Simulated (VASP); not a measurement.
MgO, 2 atoms in the cell. It takes space group Pm-3m (No. 221, cubic). The conventional cell has a = 2.655 Å, b = 2.655 Å, c = 2.655 Å, α = 90.00°, β = 90.00°, γ = 90.00°. Mg (site symmetry m-3m) has 8 O at 2.30 Å and 6 Mg at 2.65 Å within 3.0 Å. O (site symmetry m-3m) has 8 Mg at 2.30 Å and 6 O at 2.65 Å within 3.0 Å. 

| Item | Value |
| --- | --- |
| Program | VASP 6.6.1 |
| Task | relaxation of cell and atoms |
| Functional | r2SCAN |
| Potentials or basis | VASP PAW PBE potentials, release 64 (Mg_sv, O) |
| Cutoff | 920 eV |
| k mesh | 6 × 6 × 6 |
| Occupations | gaussian, width 0.1 eV |
| Spin | no spin polarisation |
| Dipole correction | no |
| Further INCAR settings | ALGO = Normal; EDIFF = 1e-07; IBRION = 2; EDIFFG = -0.04; NSW = 90; ISIF = 3 |

Potentials or basis: VASP PAW PBE potentials, release 64 (Mg_sv, O).

The run is started by

```console
$ cat potpaw_PBE.64/Mg_sv/POTCAR potpaw_PBE.64/O/POTCAR > POTCAR
$ cp INCAR.step1 INCAR
$ mpirun -np 1 vasp_std > vasp.out
$ cp INCAR.step2 INCAR
$ mpirun -np 1 vasp_std > vasp.out
```

Hardware: 1 thread of Intel(R) Xeon(R) 6975P-C (Granite Rapids), with other jobs on the host.

Question: Estimate the wall time of this run.

Answer: It took 120 s on 1 thread of Intel(R) Xeon(R) 6975P-C (Granite Rapids) (shared host), peak memory 0.17 GiB. Counts: k points 20, ion steps 3.
